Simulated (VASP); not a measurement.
# Pd (Fm-3m) in VASP: single point with PBEsol+D3(BJ)

Aim: the single point of Pd with PBEsol+D3(BJ).

Program: VASP 6.6.1. These are calculated values, not measurements. Logs are shortened: lines on timing, memory, paths and dates and some standing lists are left out, and cuts for length are marked.

## 1. The cell of the first run

The structure is cubic, space group Fm-3m (No. 225). The conventional cell has a = 3.832 Å, b = 3.832 Å, c = 3.832 Å, α = 90.00°, β = 90.00°, γ = 90.00°. Within 3.6 Å of Pd (site symmetry m-3m) lie 12 Pd at 2.71 Å.

## 2. Single point, PBEsol+D3(BJ)

INCAR

```
ALGO = Normal ; EDIFF = 1E-6
ENCUT = 500 ; GGA = PS
GGA_COMPAT = F ; ISIF = 2
ISMEAR = 0 ; IVDW = 12
LASPH = T ; LCHARG = T
LELF = T ; LREAL = F
LVHAR = T ; LWAVE = F
NBANDS = 11 ; NELM = 120
PREC = Accurate ; SIGMA = 0.1
```

KPOINTS

```
k-points
0
Gamma
  18 18 18
```

POSCAR

```
Pd
1.0
    0.0000000000      1.9159071055      1.9159071055
    1.9159071055      0.0000000000      1.9159071055
    1.9159071055      1.9159071055      0.0000000000
Pd
1
Direct
    0.0000000000      0.0000000000      0.0000000000
```

Potentials or basis: VASP PAW PBE potentials, release 64 (Pd).

Run with:

```console
$ cat potpaw_PBE.64/Pd/POTCAR > POTCAR
$ mpirun -np 1 vasp_std > vasp.out
```

OUTCAR:

```text
EDIFF = 1E-6
   ENCUT = 500
   GGA = PS
   ISIF = 2
   ISMEAR = 0
   IVDW = 12
   LASPH = T
   LREAL = F
   NELM = 120
   PREC = Accurate
 IVDW          = 12

 ion  position               nearest neighbor table
   1  0.000  0.000  0.000-

  LATTYP: Found a face centered cubic cell.
 ALAT       =     3.8318142110

  Lattice vectors:

 A1 = (   0.0000000000,   1.9159071055,   1.9159071055)
 A2 = (   1.9159071055,   0.0000000000,   1.9159071055)
 A3 = (   1.9159071055,   1.9159071055,   0.0000000000)

Analysis of symmetry for initial positions (statically):
=====================================================================
 Subroutine PRICEL returns:
 Original cell was already a primitive cell.

 Routine SETGRP: Setting up the symmetry group for a
 face centered cubic supercell.

 Subroutine GETGRP returns: Found 48 space group operations
 (whereof 48 operations were pure point group operations)
 out of a pool of 48 trial point group operations.

The static configuration has the point symmetry O_h .

Analysis of symmetry for dynamics (positions and initial velocities):
=====================================================================
 Subroutine PRICEL returns:
 Original cell was already a primitive cell.

 Routine SETGRP: Setting up the symmetry group for a
 face centered cubic supercell.

 Subroutine GETGRP returns: Found 48 space group operations
 (whereof 48 operations were pure point group operations)
 out of a pool of 48 trial point group operations.

The dynamic configuration has the point symmetry O_h .

 Subroutine INISYM returns: Found 48 space group operations
 (whereof 48 operations are pure point group operations),
 and found     1 'primitive' translations

----------------------------------------------------------------------------------------

                                     Primitive cell

  volume of cell :      14.0654

  direct lattice vectors                    reciprocal lattice vectors
     0.000000000  1.915907106  1.915907106    -0.260972987  0.260972987  0.260972987
     1.915907106  0.000000000  1.915907106     0.260972987 -0.260972987  0.260972987
     1.915907106  1.915907106  0.000000000     0.260972987  0.260972987 -0.260972987

  length of vectors
     2.709501813  2.709501813  2.709501813     0.452018473  0.452018473  0.452018473

  position of ions in fractional coordinates (direct lattice)
     0.000000000  0.000000000  0.000000000

  ion indices of the primitive-cell ions
   primitive index   ion index
                 1           1

----------------------------------------------------------------------------------------

 KPOINTS: k-points

Automatic generation of k-mesh.
 Grid dimensions read from file:
 generate k-points for:   18   18   18

 Generating k-lattice:

  Cartesian coordinates                     Fractional coordinates (reciprocal lattice)
    -0.014498499  0.014498499  0.014498499     0.055555556  0.000000000  0.000000000
     0.014498499 -0.014498499  0.014498499     0.000000000  0.055555556  0.000000000
     0.014498499  0.014498499 -0.014498499     0.000000000  0.000000000  0.055555556

  Length of vectors
     0.025112137  0.025112137  0.025112137

  Shift w.r.t. Gamma in fractional coordinates (k-lattice)
     0.000000000  0.000000000  0.000000000

 Subroutine IBZKPT returns following result:
 ===========================================

 Found    195 irreducible k-points:

 Following reciprocal coordinates:
            Coordinates               Weight
  0.000000  0.000000  0.000000      1.000000
  0.055556  0.000000  0.000000      8.000000
  0.111111  0.000000  0.000000      8.000000
  0.166667  0.000000  0.000000      8.000000
  0.222222  0.000000  0.000000      8.000000
  0.277778  0.000000  0.000000      8.000000
[... 16 lines left out ...]
 -0.277778  0.055556  0.000000     24.000000
 -0.222222  0.055556  0.000000     24.000000
 [... further k-points ...]
   k-points           NKPTS =    195   k-points in BZ     NKDIM =    195   number of bands    NBANDS=     11
   number of dos      NEDOS =    301   number of ions     NIONS =      1
   total plane-waves  NPLWV =   8000
   dimension x,y,z NGX =    20 NGY =   20 NGZ =   20
   dimension x,y,z NGXF=    40 NGYF=   40 NGZF=   40
   ions per type =               1
   NGX,Y,Z   is equivalent  to a cutoff of  12.27, 12.27, 12.27 a.u.
   NGXF,Y,Z  is equivalent  to a cutoff of  24.54, 24.54, 24.54 a.u.
 SYSTEM =  unknown system
   PREC   = accura    normal or accurate (medium, high low for compatibility)
   ISTART =      0    job   : 0-new  1-cont  2-samecut
   ICHARG =      2    charge: 1-file 2-atom 10-const
   ISPIN  =      1    spin polarized calculation?
   LNONCOLLINEAR =      F non collinear calculations
   LSORBIT =      F    spin-orbit coupling
   LASPH  =      T    aspherical Exc in radial PAW
   ENCUT  =  500.0 eV  36.75 Ry    6.06 a.u.   4.94  4.94  4.94*2*pi/ulx,y,z
   NELM   =    120;   NELMIN=  2; NELMDL= -5     # of ELM steps
   EDIFF  = 0.1E-05   stopping-criterion for ELM
   LREAL  =      F    real-space projection
   EDIFFG = 0.1E-04   stopping-criterion for IOM
   NSW    =      0    number of steps for IOM
   IBRION =     -1    ionic relax: 0-MD 1-quasi-New 2-CG
   NFREE  =      0    steps in history (QN), initial steepest desc. (CG)
   ISIF   =      2    stress and relaxation
   ISYM   =      2    0-nonsym 1-usesym 2-fastsym
   POTIM  = 0.5000    time-step for ionic-motion
   TEBEG  =    0.0;   TEEND  =   0.0 temperature during run
   PSTRESS=    0.0 pullay stress
   NELECT =      10.0000    total number of electrons
   NUPDOWN=      -1.0000    fix difference up-down
   EMIN   =  10.00;   EMAX   =-10.00  energy-range for DOS
   EFERMI =   0.00;   METHOD = LEGACY
   ISMEAR =     0;   SIGMA  =   0.10  broadening in eV -4-tet -1-fermi 0-gaus
   EFERMI_NEDOS =   21; number of points for ismear=-14 and -15
   IALGO  =     38    algorithm
   IMIX   =      4    mixing-type and parameters
     AMIX     =   0.40;   BMIX     =  1.00
     AMIX_MAG =   1.60;   BMIX_MAG =  1.00
  volume/ion in A,a.u.               =      14.07        94.92
  Fermi-wavevector in a.u.,A,eV,Ry     =   1.461135  2.761145 29.047294  2.134916
  Thomas-Fermi vector in A             =   2.577502
   LORBIT       =      0    0 simple, 1 ext, 2 COOP (PROOUT), +10 PAW based schemes
   GGA     = PS    functional components
   LHFCALC =     F    Hartree Fock is set to
   AEXX    =    0.0000 exact exchange contribution
   IVDW    =    12    specifies the selected vdW correction
   LEPSILON=     F    determine dielectric tensor
   LRPA    =     F    only Hartree local field effects (RPA)
 non-spin polarized calculation
 Gauss-broadening in eV      SIGMA  =   0.10
  energy-cutoff  :      500.00
  volume of cell :       14.07
 maximum number of plane-waves:       369
   NGX =  9   NGY =  9   NGZ =  9

 number of electron      10.0000005 magnetization

 Free energy of the ion-electron system (eV)
  ---------------------------------------------------
  ext. energy  EPLUGINS =         0.00000000
  ---------------------------------------------------
  free energy    TOTEN  =        -5.95929845 eV

  energy without entropy =       -5.94835401  energy(sigma->0) =       -5.95382623

 E-fermi :  10.4536     XC(G=0): -13.6777

 val. band max:       10.4534826655   @ k =  -0.4444   0.3889   0.1111
 cond. band min:      10.4546259383   @ k =  -0.3333   0.0556   0.0000
 fundamental gap:      0.0011432727
 Fermi energy:        10.4535885472

 k-point     1 :       0.0000    0.0000    0.0000
  band No.  band energies     occupation
      1       2.8290      2.00000
      2       7.3674      2.00000
      3       7.3674      2.00000
      4       7.3674      2.00000
      5       9.1321      2.00000
      6       9.1321      2.00000
      7      27.5834      0.00000
      8      32.6286      0.00000
      9      32.6286      0.00000
     10      32.6286      0.00000
     11      36.3723      0.00000

 k-point     2 :       0.0556    0.0000    0.0000
  band No.  band energies     occupation
      1       2.9464      2.00000
      2       7.3229      2.00000
      3       7.4098      2.00000
      4       7.4098      2.00000
      5       9.1107      2.00000
      6       9.1107      2.00000
      7      27.7214      0.00000
      8      31.8656      0.00000
      9      32.7739      0.00000
     10      32.7739      0.00000
     11      36.4040      0.00000

 k-point     3 :       0.1111    0.0000    0.0000
  band No.  band energies     occupation
      1       3.2852      2.00000
      2       7.2115      2.00000
      3       7.5205      2.00000
      4       7.5205      2.00000
      5       9.0656      2.00000
      6       9.0656      2.00000
      7      28.0536      0.00000
      8      30.3107      0.00000
      9      33.1893      0.00000
     10      33.1893      0.00000
     11      36.4266      0.00000

 k-point     4 :       0.1667    0.0000    0.0000
  band No.  band energies     occupation
      1       3.7946      2.00000
      2       7.1059      2.00000
      3       7.6448      2.00000
      4       7.6448      2.00000
      5       9.0566      2.00000
      6       9.0566      2.00000
      7      27.9562      0.00000
      8      28.9958      0.00000
      9      33.8061      0.00000
     10      33.8061      0.00000
     11      36.5100      0.00000
[... 239 lines left out ...]
 k-point    22 :      -0.3333    0.0556    0.0000
  band No.  band energies     occupation
      1       4.9225      2.00000
      2       7.4595      2.00000
      3       7.5497      2.00000
      4       8.5313      2.00000
      5       9.6909      2.00000
      6      10.4546      0.98829
      7      21.6315      0.00000
      8      27.8148      0.00000
      9      32.0347      0.00000
     10      34.1398      0.00000
     11      36.3911      0.00000

 k-point    23 :      -0.2778    0.0556    0.0000
  band No.  band energies     occupation
      1       4.8872      2.00000
      2       7.5183      2.00000
      3       7.6711      2.00000
      4       7.7394      2.00000
      5       9.3031      2.00000
      6       9.9556      2.00000
      7      23.6732      0.00000
      8      28.3644      0.00000
      9      32.7172      0.00000
     10      35.6986      0.00000
     11      35.9184      0.00000

 k-point    24 :      -0.2222    0.0556    0.0000
  band No.  band energies     occupation
      1       4.6035      2.00000
      2       7.1120      2.00000
      3       7.7172      2.00000
      4       7.7563      2.00000
      5       8.9913      2.00000
      6       9.5633      2.00000
      7      25.7050      0.00000
      8      28.7932      0.00000
      9      33.1515      0.00000
     10      35.3981      0.00000
     11      35.8923      0.00000

 [... further k-points ...]

------------------------ aborting loop because EDIFF is reached ----------------------------------------

 Edisp (eV)   -0.65245

 E8    (eV) :    -0.4356

  FORCE on cell =-STRESS in cart. coord.  units (eV):
  Direction    XX          YY          ZZ          XY          YZ          ZX
  --------------------------------------------------------------------------------------
  -------------------------------------------------------------------------------------
  Total      -0.02764    -0.02764    -0.02764     0.00000     0.00000     0.00000
  in kB      -3.14827    -3.14827    -3.14827     0.00000     0.00000     0.00000
  external pressure =       -3.15 kB  Pullay stress =        0.00 kB

 VOLUME and BASIS-vectors are now :
 -----------------------------------------------------------------------------
  energy-cutoff  :      500.00
  volume of cell :       14.07
      direct lattice vectors                 reciprocal lattice vectors
     0.000000000  1.915907106  1.915907106    -0.260972987  0.260972987  0.260972987
     1.915907106  0.000000000  1.915907106     0.260972987 -0.260972987  0.260972987
     1.915907106  1.915907106  0.000000000     0.260972987  0.260972987 -0.260972987

 POSITION                                       TOTAL-FORCE (eV/Angst)
 -----------------------------------------------------------------------------------
      0.00000      0.00000      0.00000         0.000000      0.000000     -0.000000
 -----------------------------------------------------------------------------------
    total drift:                                0.000000     -0.000000     -0.000000

  FREE ENERGIE OF THE ION-ELECTRON SYSTEM (eV)
  ---------------------------------------------------
  free  energy   TOTEN  =        -6.6117466119 eV

  energy  without entropy=       -6.6008021666  energy(sigma->0) =       -6.60627439
```

Wall time 21 s (1 thread of Intel Xeon 8481C, shared host); peak memory 0.16 GiB.

What came out:

| Quantity | Value |
| --- | --- |
| Free energy | -6.6117 eV |
| Pressure | -0.3 GPa |
| Band gap on the k mesh | zero (bands 5 and 6 overlap by 1.72 eV) |
| Dispersion energy per atom | -0.652 eV |

Levels at points of the mesh, in eV from the Fermi level:
```tsv
k point	band 2	band 3	band 4	band 5	band 6	band 7	band 8	band 9
(0.00, 0.00, 0.00)	-3.09	-3.09	-3.09	-1.32	-1.32	17.13	22.18	22.18
(0.50, 0.00, 0.00)	-3.14	-3.14	-0.02	-0.02	0.81	7.65	16.50	21.47
(0.50, 0.50, 0.00)	-5.54	-0.04	0.32	0.32	3.24	11.22	13.36	13.36
```

Caveat: the PAW data sets were made with another functional, which shifts forces and pressure a little.
